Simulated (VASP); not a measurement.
# W4C in VASP: further runs

Runs on W4C. Level: PBE. Tasks: single point, relaxation of the atoms.

Program: VASP 6.6.1. These are calculated values, not measurements. Logs are shortened: lines on timing, memory, paths and dates and some standing lists are left out, and cuts for length are marked.

## 1. The cell of the first run

The cell holds a slab with vacuum, 5 atoms: a = 3.184 Å, b = 3.184 Å, c = 20.143 Å, α = 90.00°, β = 90.00°, γ = 90.00°.

## 2. Single point, PBE

INCAR

```
SYSTEM = W4C
PREC = Accurate ; ENCUT = 520
EDIFF = 1E-6 ; ISMEAR = 0
SIGMA = 0.1 ; LREAL = .FALSE.
LASPH = .TRUE. ; NELM = 100
ALGO = Normal ; ISIF = 2
LWAVE = .FALSE. ; LCHARG = .FALSE.
LDIPOL = .TRUE. ; IDIPOL = 3
DIPOL = 0.5 0.5 0.355 ; GGA = PE
NBANDS = 38
```

KPOINTS

```
Automatic mesh
0
G
  8 8 1
  0 0 0
```

POSCAR

```
W4C
1.0
    3.1836991688      0.0000000000      0.0000000000
    0.0000000000      3.1836991688      0.0000000000
    0.0000000000      0.0000000000     20.1425775749
W C
4 1
Direct
    0.5000000000      0.5000000000      0.1985843165
    0.0000000000      0.0000000000      0.2776134069
    0.5000000000      0.5000000000      0.3599451800
    0.0000000000      0.0000000000      0.4290700901
    0.1250000000      0.2500000000      0.5100099616
```

Potentials or basis: VASP PAW PBE potentials, release 64 (W_sv, C).

Started as:

```
> cat potpaw_PBE.64/W_sv/POTCAR potpaw_PBE.64/C/POTCAR > POTCAR
> mpirun -np 1 vasp_std > vasp.out
```

OUTCAR:

```text
SYSTEM = W4C
   PREC = Accurate
   ENCUT = 520
   EDIFF = 1E-6
   ISMEAR = 0
   LREAL = .FALSE.
   LASPH = .TRUE.
   NELM = 100
   ISIF = 2
   GGA = PE

 ion  position               nearest neighbor table
   1  0.500  0.500  0.199-   2 2.76   2 2.76   2 2.76   2 2.76   3 3.25
   2  0.000  0.000  0.278-   1 2.76   1 2.76   1 2.76   1 2.76   3 2.80   3 2.80   3 2.80   3 2.80
                             4 3.05
   3  0.500  0.500  0.360-   4 2.65   4 2.65   4 2.65   4 2.65   2 2.80   2 2.80   2 2.80   2 2.80
                             1 3.25
   4  0.000  0.000  0.429-   5 1.86   3 2.65   3 2.65   3 2.65   3 2.65   2 3.05
   5  0.125  0.250  0.510-   4 1.86

  LATTYP: Found a simple tetragonal cell.
 ALAT       =     3.1836991688
 C/A-ratio  =     6.3267841925

  Lattice vectors:

 A1 = (   3.1836991688,   0.0000000000,   0.0000000000)
 A2 = (   0.0000000000,   3.1836991688,   0.0000000000)
 A3 = (   0.0000000000,   0.0000000000,  20.1425775749)

Analysis of symmetry for initial positions (statically):
=====================================================================
 Subroutine PRICEL returns:
 Original cell was already a primitive cell.

 Routine SETGRP: Setting up the symmetry group for a
 simple tetragonal supercell.

 Subroutine GETGRP returns: Found  1 space group operations
 (whereof  1 operations were pure point group operations)
 out of a pool of 16 trial point group operations.

The static configuration has the point symmetry C_1 .

Analysis of symmetry for dynamics (positions and initial velocities):
=====================================================================
 Subroutine PRICEL returns:
 Original cell was already a primitive cell.

 Routine SETGRP: Setting up the symmetry group for a
 simple tetragonal supercell.

 Subroutine GETGRP returns: Found  1 space group operations
 (whereof  1 operations were pure point group operations)
 out of a pool of 16 trial point group operations.

The dynamic configuration has the point symmetry C_1 .

 Subroutine INISYM returns: Found  1 space group operations
 (whereof  1 operations are pure point group operations),
 and found     1 'primitive' translations

----------------------------------------------------------------------------------------

                                     Primitive cell

  volume of cell :     204.1640

  direct lattice vectors                    reciprocal lattice vectors
     3.183699169  0.000000000  0.000000000     0.314100029  0.000000000  0.000000000
     0.000000000  3.183699169  0.000000000     0.000000000  0.314100029  0.000000000
     0.000000000  0.000000000 20.142577575     0.000000000  0.000000000  0.049646079

  length of vectors
     3.183699169  3.183699169 20.142577575     0.314100029  0.314100029  0.049646079

  position of ions in fractional coordinates (direct lattice)
     0.500000000  0.500000000  0.198584317
     0.000000000  0.000000000  0.277613407
     0.500000000  0.500000000  0.359945180
     0.000000000  0.000000000  0.429070090
     0.125000000  0.250000000  0.510009962

  ion indices of the primitive-cell ions
   primitive index   ion index
                 1           1
                 2           2
                 3           3
                 4           4
                 5           5

----------------------------------------------------------------------------------------

 KPOINTS: Automatic mesh

Automatic generation of k-mesh.
 Grid dimensions read from file:
 generate k-points for:    8    8    1

 Generating k-lattice:

  Cartesian coordinates                     Fractional coordinates (reciprocal lattice)
     0.039262504  0.000000000  0.000000000     0.125000000  0.000000000  0.000000000
     0.000000000  0.039262504  0.000000000     0.000000000  0.125000000  0.000000000
     0.000000000  0.000000000  0.049646079     0.000000000  0.000000000  1.000000000

  Length of vectors
     0.039262504  0.039262504  0.049646079

  Shift w.r.t. Gamma in fractional coordinates (k-lattice)
     0.000000000  0.000000000  0.000000000

 Subroutine IBZKPT returns following result:
 ===========================================

 Found     34 irreducible k-points:

 Following reciprocal coordinates:
            Coordinates               Weight
  0.000000  0.000000  0.000000      1.000000
  0.125000  0.000000  0.000000      2.000000
  0.000000  0.125000  0.000000      2.000000
  0.250000  0.000000  0.000000      2.000000
  0.000000  0.250000  0.000000      2.000000
  0.375000  0.000000  0.000000      2.000000
[... 16 lines left out ...]
 -0.250000  0.250000  0.000000      2.000000
  0.375000  0.250000  0.000000      2.000000
 [... further k-points ...]
   k-points           NKPTS =     34   k-points in BZ     NKDIM =     34   number of bands    NBANDS=     38
   number of dos      NEDOS =    301   number of ions     NIONS =      5
   total plane-waves  NPLWV =  86400
   dimension x,y,z NGX =    24 NGY =   24 NGZ =  150
   dimension x,y,z NGXF=    48 NGYF=   48 NGZF=  300
   ions per type =               4   1
   NGX,Y,Z   is equivalent  to a cutoff of  12.53, 12.53, 12.38 a.u.
   NGXF,Y,Z  is equivalent  to a cutoff of  25.06, 25.06, 24.76 a.u.
 SYSTEM =  W4C
   PREC   = accura    normal or accurate (medium, high low for compatibility)
   ISTART =      0    job   : 0-new  1-cont  2-samecut
   ICHARG =      2    charge: 1-file 2-atom 10-const
   ISPIN  =      1    spin polarized calculation?
   LNONCOLLINEAR =      F non collinear calculations
   LSORBIT =      F    spin-orbit coupling
   LASPH  =      T    aspherical Exc in radial PAW
   ENCUT  =  520.0 eV  38.22 Ry    6.18 a.u.   5.92  5.92 37.45*2*pi/ulx,y,z
   NELM   =    100;   NELMIN=  2; NELMDL= -5     # of ELM steps
   EDIFF  = 0.1E-05   stopping-criterion for ELM
   LREAL  =      F    real-space projection
   EDIFFG = 0.1E-04   stopping-criterion for IOM
   NSW    =      0    number of steps for IOM
   IBRION =     -1    ionic relax: 0-MD 1-quasi-New 2-CG
   NFREE  =      0    steps in history (QN), initial steepest desc. (CG)
   ISIF   =      2    stress and relaxation
   ISYM   =      2    0-nonsym 1-usesym 2-fastsym
   POTIM  = 0.5000    time-step for ionic-motion
   TEBEG  =    0.0;   TEEND  =   0.0 temperature during run
   PSTRESS=    0.0 pullay stress
   NELECT =      60.0000    total number of electrons
   NUPDOWN=      -1.0000    fix difference up-down
   EMIN   =  10.00;   EMAX   =-10.00  energy-range for DOS
   EFERMI =   0.00;   METHOD = LEGACY
   ISMEAR =     0;   SIGMA  =   0.10  broadening in eV -4-tet -1-fermi 0-gaus
   EFERMI_NEDOS =   21; number of points for ismear=-14 and -15
   IALGO  =     38    algorithm
   IMIX   =      4    mixing-type and parameters
     AMIX     =   0.40;   BMIX     =  1.00
     AMIX_MAG =   1.60;   BMIX_MAG =  1.00
  volume/ion in A,a.u.               =      40.83       275.55
  Fermi-wavevector in a.u.,A,eV,Ry     =   1.088426  2.056827 16.118428  1.184671
  Thomas-Fermi vector in A             =   2.224607
   LORBIT       =      0    0 simple, 1 ext, 2 COOP (PROOUT), +10 PAW based schemes
   GGA     = PE    functional components
   LHFCALC =     F    Hartree Fock is set to
   AEXX    =    0.0000 exact exchange contribution
   IVDW    =     0    specifies the selected vdW correction
   LEPSILON=     F    determine dielectric tensor
   LRPA    =     F    only Hartree local field effects (RPA)
 non-spin polarized calculation
 Gauss-broadening in eV      SIGMA  =   0.10
  energy-cutoff  :      520.00
  volume of cell :      204.16
 maximum number of plane-waves:      5576
   NGX = 11   NGY = 11   NGZ = 75

 dipolmoment           0.000000      0.000000     -0.042121 electrons x Angstroem

 number of electron      59.9999991 magnetization

 dipolmoment           0.000000      0.000000      0.145405 electrons x Angstroem

 Free energy of the ion-electron system (eV)
  ---------------------------------------------------
  ext. energy  EPLUGINS =         0.00000000
  ---------------------------------------------------
  free energy    TOTEN  =       -52.67421735 eV

  energy without entropy =      -52.64240944  energy(sigma->0) =      -52.65831339

 E-fermi :   0.2213     XC(G=0):  -5.8820

 val. band max:        0.2003816377   @ k =  -0.2500   0.2500   0.0000
 cond. band min:       0.2311269471   @ k =  -0.2500   0.5000   0.0000
 fundamental gap:      0.0307453094
 Fermi energy:         0.2213005350

 k-point     1 :       0.0000    0.0000    0.0000
  band No.  band energies     occupation
      1     -73.7379      2.00000
      2     -73.6550      2.00000
      3     -73.5898      2.00000
      4     -73.0907      2.00000
      5     -38.1907      2.00000
      6     -38.1082      2.00000
[... 30 lines left out ...]
     37       3.0476      0.00000
     38       3.2067      0.00000

 k-point     2 :       0.1250    0.0000    0.0000
  band No.  band energies     occupation
      1     -73.7315      2.00000
      2     -73.6531      2.00000
      3     -73.5924      2.00000
      4     -73.0918      2.00000
      5     -38.2275      2.00000
      6     -38.1562      2.00000
[... 30 lines left out ...]
     37       2.7124      0.00000
     38       2.9447      0.00000

 k-point     3 :       0.0000    0.1250    0.0000
  band No.  band energies     occupation
      1     -73.7315      2.00000
      2     -73.6531      2.00000
      3     -73.5924      2.00000
      4     -73.0918      2.00000
      5     -38.2279      2.00000
      6     -38.1571      2.00000
[... 30 lines left out ...]
     37       2.5727      0.00000
[... 781 lines left out ...]
 k-point    23 :      -0.2500    0.2500    0.0000
  band No.  band energies     occupation
      1     -73.6973      2.00000
      2     -73.6473      2.00000
      3     -73.6030      2.00000
      4     -73.0943      2.00000
      5     -38.2809      2.00000
      6     -38.2576      2.00000
[... 30 lines left out ...]
     37       3.0893      0.00000
     38       3.2612      0.00000

 k-point    24 :       0.3750    0.2500    0.0000
  band No.  band energies     occupation
      1     -73.6815      2.00000
      2     -73.6494      2.00000
      3     -73.6054      2.00000
      4     -73.0942      2.00000
      5     -38.3416      2.00000
      6     -38.2897      2.00000
[... 30 lines left out ...]
     37       3.3289      0.00000
     38       3.5497      0.00000

 [... further k-points ...]

------------------------ aborting loop because EDIFF is reached ----------------------------------------

 vacuum level on the upper side and lower side of the slab       (xc-potential included)         1.253        -1.377

  FORCE on cell =-STRESS in cart. coord.  units (eV):
  Direction    XX          YY          ZZ          XY          YZ          ZX
  --------------------------------------------------------------------------------------
  -------------------------------------------------------------------------------------
  Total       -3.2358447     -4.4718490     -0.6176560      0.9563841      1.9576317      0.9746653
  in kB      -25.3933011    -35.0928486     -4.8470574      7.5052272     15.3625206      7.6486889
  external PRESSURE =     -21.7777357 kB  Pullay stress =       0.0000000 kB

 VOLUME and BASIS-vectors are now :
 -----------------------------------------------------------------------------
  energy-cutoff  :      520.00
  volume of cell :      204.16
      direct lattice vectors                 reciprocal lattice vectors
     3.183699169  0.000000000  0.000000000     0.314100029  0.000000000  0.000000000
     0.000000000  3.183699169  0.000000000     0.000000000  0.314100029  0.000000000
     0.000000000  0.000000000 20.142577575     0.000000000  0.000000000  0.049646079

 POSITION                                       TOTAL-FORCE (eV/Angst)
 -----------------------------------------------------------------------------------
      1.59185      1.59185      4.00000        -0.019432     -0.036223      2.169040
      0.00000      0.00000      5.59185         0.122411      0.174940     -2.259766
      1.59185      1.59185      7.25022        -0.351395     -0.265916     -1.759679
      0.00000      0.00000      8.64258        -0.223147     -1.070790      1.757395
      0.39796      0.79592     10.27292         0.471563      1.197989      0.093011
 -----------------------------------------------------------------------------------
    total drift:                               -0.000051     -0.000048     -0.000188

  FREE ENERGIE OF THE ION-ELECTRON SYSTEM (eV)
  ---------------------------------------------------
  free  energy   TOTEN  =       -52.6742173508 eV

  energy  without entropy=      -52.6424094375  energy(sigma->0) =      -52.65831339

 vacuum level on the upper side and lower side of the slab         6.829         4.152
```

Wall time 2.7 min (1 thread of Intel Xeon 6975P-C (Granite Rapids), shared host); peak memory 0.39 GiB.

Results:

```yaml
Free_energy: -52.6742 eV
Largest_force: 2.270 eV/Å
Band_gap_on_the_k_mesh: zero (bands 30 and 31 overlap by 0.58 eV)
```

Forces in eV/Å, atoms in the order of the input:
```
W   -0.019 -0.036  2.169
W    0.122  0.175 -2.260
W   -0.351 -0.266 -1.760
W   -0.223 -1.071  1.757
C    0.472  1.198  0.093
```

Caveat: spin-orbit coupling is left out, which moves the levels of the heavy elements.

## 3. Single point, PBE

INCAR

```
PREC = Accurate ; ENCUT = 520
EDIFF = 1E-7 ; ISMEAR = 0
SIGMA = 0.1 ; LREAL = F
LASPH = T ; NELM = 60
ALGO = Normal ; ISIF = 2
LWAVE = F ; LCHARG = F
LDIPOL = T ; IDIPOL = 3
DIPOL = 0.5 0.5 0.350 ; GGA = PE
NBANDS = 38
```

KPOINTS

```
Automatic mesh
0
Gamma
  8 8 1
```

POSCAR: that of step 2 with these lines changed.

```diff
@@ -12,2 +12,2 @@
     0.0000000000      0.0000000000      0.4290700901
-    0.1250000000      0.2500000000      0.5100099616
+    0.2500000000      0.3750000000      0.4832709256
```

Potentials or basis: VASP PAW PBE potentials, release 64 (W_sv, C).

Started as:

```
> cat potpaw_PBE.64/W_sv/POTCAR potpaw_PBE.64/C/POTCAR > POTCAR
> mpirun -np 1 vasp_std > vasp.out
```

It took 3 min on 1 thread of Intel Xeon 6975P-C (Granite Rapids), shared host; peak memory 0.39 GiB.

Results (log left out):

```yaml
Free_energy: -53.9194 eV
Largest_force: 4.615 eV/Å
Band_gap_on_the_k_mesh: zero (bands 30 and 31 overlap by 1.10 eV)
```

Forces in eV/Å, atoms in the order of the input:
```
W   -0.044 -0.092  2.152
W    0.279  0.225 -1.941
W   -0.891 -0.585 -2.436
W   -1.700 -3.515  2.140
C    2.356  3.968  0.085
```

Levels at points of the mesh, in eV from the Fermi level:
| k point | band 26 | band 27 | band 28 | band 29 | band 30 | band 31 | band 32 | band 33 | band 34 | band 35 |
| --- | --- | --- | --- | --- | --- | --- | --- | --- | --- | --- |
| (0.00, 0.00, 0.00) | -1.07 | -1.01 | -0.82 | -0.45 | -0.32 | 0.04 | 0.62 | 0.67 | 0.82 | 2.11 |
| (0.50, 0.00, 0.00) | -1.77 | -1.67 | -0.76 | -0.57 | 0.04 | 0.33 | 0.84 | 1.02 | 1.39 | 2.10 |
| (0.00, 0.50, 0.00) | -1.69 | -1.58 | -0.73 | -0.55 | -0.26 | 0.12 | 0.49 | 1.02 | 1.64 | 2.09 |
| (0.50, 0.50, 0.00) | -2.22 | -1.41 | -0.94 | -0.43 | 0.88 | 1.87 | 2.02 | 2.06 | 2.37 | 2.67 |

Caveat: spin-orbit coupling is left out, which moves the levels of the heavy elements.

[end of part 1 of 2]

The gap in the log of VASP goes by the Fermi energy; the results here count the filled bands.